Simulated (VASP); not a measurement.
Set up this calculation in VASP 6.6.1, as the native input.

- Task: single point
- Functional: PBE
- Potentials or basis: VASP PAW PBE potentials, release 64 (Al, Ti_sv)
- Cutoff: 500 eV
- k mesh: 6 × 6 × 6
- Occupations: gaussian, width 0.1 eV
- Spin: no spin polarisation
- Dipole correction: no
- Further INCAR settings: ALGO = Normal; EDIFF = 1e-06; NBANDS = 14

The structure of TiAl lies in POSCAR:

```
TiAl
1.0
    3.1617007218      0.0000000000      0.0000000000
    0.0000000000      3.1617007218      0.0000000000
    0.0000000000      0.0000000000      3.1617007218
Al Ti
1 1
Direct
    0.0000000000      0.0000000000      0.0000000000
    0.5000000000      0.5000000000      0.5000000000
```

The input as run:

INCAR

```
SYSTEM = TiAl
PREC     = Accurate       ! precision mode
ENCUT    = 500            ! plane-wave cutoff, eV
EDIFF    = 1E-6           ! SCF threshold, eV
ISMEAR   = 0              ! smearing method
SIGMA    = 0.1            ! smearing width, eV
LREAL    = .FALSE.        ! projectors in reciprocal space
LASPH    = .TRUE.         ! aspherical terms in the spheres
NELM     = 120            ! most SCF steps
ALGO     = Normal         ! electronic algorithm
ISIF     = 2              ! what is computed and relaxed
LWAVE    = .FALSE.        ! write WAVECAR
LCHARG   = .FALSE.        ! write CHGCAR
GGA      = PE             ! functional
NBANDS   = 14             ! bands
GGA_COMPAT= .FALSE.
```

KPOINTS

```
Automatic mesh
0
G
  6 6 6
  0 0 0
```

Potentials or basis: VASP PAW PBE potentials, release 64 (Al, Ti_sv).

Launch:

```sh
$ cat potpaw_PBE.64/Al/POTCAR potpaw_PBE.64/Ti_sv/POTCAR > POTCAR
$ mpirun -np 1 vasp_std > vasp.out
```

It gave:

- Pressure: 2.5 GPa

Run time: 4.1 s on 1 thread of Intel(R) Xeon(R) Platinum 8488C (Sapphire Rapids) (shared host), peak memory 0.14 GiB.
